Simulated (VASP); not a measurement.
Ca4As:

```xyz
5
Lattice="5.9715 0.0000 0.0000 0.0000 5.9715 0.0000 0.0000 0.0000 5.9715" Properties=species:S:1:pos:R:3 pbc="T T T"
Ca    1.4929    1.4929    1.4929
Ca    4.4786    4.4786    1.4929
Ca    4.4786    1.4929    4.4786
Ca    1.4929    4.4786    4.4786
As    0.0000    0.0000    0.0000
```

This cell differs from its parent crystal: atoms taken out.

| Item | Value |
| --- | --- |
| Program | VASP 6.6.1 |
| Task | relaxation of cell and atoms |
| Functional | PBE |
| Potentials or basis | VASP PAW PBE potentials, release 64 (Ca_sv, As) |
| Cutoff | 600 eV |
| k mesh | 4 × 4 × 4 |
| Occupations | gaussian, width 0.1 eV |
| Spin | no spin polarisation |

At the start: pressure 2.4 GPa; volume 42.59 Å³/atom.

Question: How do energy, volume and symmetry change on relaxing?

Answer: Over 8 steps the energy falls by 107.0 meV/atom and the volume is 42.41 Å³/atom (-0.4 %); space group P-43m (No. 215, to 0.1 Å) before and after.

Step by step:
```
step  energy change (eV)  largest force (eV/Å)  pressure (GPa)  volume (Å³)
   1              0.0000                1.4482            2.42       212.94
   2             -0.3539                0.4570           -0.65       233.35
   3             -0.3556                0.4016           -0.82       234.90
   4             -0.4230                0.3490           -0.64       228.95
   5             -0.5314                0.1193            0.15       211.71
   6             -0.5325                0.0727            0.30       209.23
   7             -0.5326                0.0832            0.27       209.77
   8             -0.5352                0.0355           -0.08       212.07
```

Final structure:
```xyz
5
Lattice="5.9634 0.0000 0.0000 0.0000 5.9634 0.0000 0.0000 0.0000 5.9634" Properties=species:S:1:pos:R:3 pbc="T T T"
Ca    1.6074    1.6074    1.6074
Ca    4.3560    4.3560    1.6074
Ca    4.3560    1.6074    4.3560
Ca    1.6074    4.3560    4.3560
As    0.0000    0.0000    0.0000
```

Caveat: the cell differs from its parent crystal (atoms taken out).

Run time: the PBE cell relaxation behind this (5 atoms in its input) took 12 min (wall time) on one MPI rank of Intel Xeon 8259CL. The command was `mpirun -np 1 vasp_std > vasp.out`. The host was shared with other jobs, which can slow a run.
